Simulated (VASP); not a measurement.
Wanted: the native input for a VASP 6.6.1 run.

```yaml
Task: single point
Functional: PBE
Dispersion: D3(BJ)
Potentials_or_basis: VASP PAW PBE potentials, release 64 (Pt, S)
Cutoff: 400 eV
k_mesh: 12 × 12 × 1
Occupations: gaussian, width 0.1 eV
Spin: no spin polarisation
Dipole_correction: yes
Further_INCAR_settings: ALGO = Normal; EDIFF = 1e-06; NBANDS = 31; NELMDL = -8
```

The structure of PtS2 lies in POSCAR:

```
PtS2
1.0
    3.4284635896      0.0000000000      0.0000000000
   -1.7142317948      2.9691365645      0.0000000000
    0.0000000000      0.0000000000     23.1690059799
Pt S
2 4
Direct
    0.0000000000      0.0000000000      0.2553951387
    1.3333333333      0.6666666667      0.5564224247
    0.3333333333      0.6666666667      0.3165652854
    0.3333333333      0.6666666667      0.1942249920
    1.0000000000      0.0000000000      0.6175925714
    1.0000000000      0.0000000000      0.4952522780
```

This cell differs from its parent crystal: layers slid over each other.

The input as run:

INCAR

```
SYSTEM = PtS2
PREC     = Accurate       ! precision mode
ENCUT    = 400            ! plane-wave cutoff, eV
EDIFF    = 1E-6           ! SCF threshold, eV
ISMEAR   = 0              ! smearing method
SIGMA    = 0.1            ! smearing width, eV
LREAL    = .False.        ! projectors in reciprocal space
LASPH    = .True.         ! aspherical terms in the spheres
NELM     = 120            ! most SCF steps
ALGO     = Normal         ! electronic algorithm
ISIF     = 2              ! what is computed and relaxed
LWAVE    = .False.        ! write WAVECAR
LCHARG   = .True.         ! write CHGCAR
LDIPOL   = .True.       
IDIPOL   = 3            
DIPOL    = 0.5 0.5 0.406
GGA      = PE             ! functional
IVDW     = 12             ! dispersion correction
LELF     = .True.         ! ELF
LVHAR    = .True.       
LVACPOTAV= .True.       
NBANDS   = 31             ! bands
GGA_COMPAT= .False.      
NELMDL   = -8
```

KPOINTS

```
Automatic mesh
0
Gamma
  12 12 1
  0 0 0
```

Potentials or basis: VASP PAW PBE potentials, release 64 (Pt, S).

Run with:

```console
$ cat potpaw_PBE.64/Pt/POTCAR potpaw_PBE.64/S/POTCAR > POTCAR
$ mpirun -np 1 vasp_std > vasp.out
```

It gave:

```json
{"Largest force": "0.106 eV/Å", "Band gap on the k mesh": "zero (bands 22 and 23 overlap by 0.66 eV)", "Dispersion energy per atom": "-0.307 eV"}
```

Caveat: the cell differs from its parent crystal (layers slid over each other); spin-orbit coupling is left out, which moves the levels of the heavy elements.

Run time: 2.4 min on 1 thread of Intel Xeon 8481C, with other jobs on the host, peak memory 0.33 GiB.
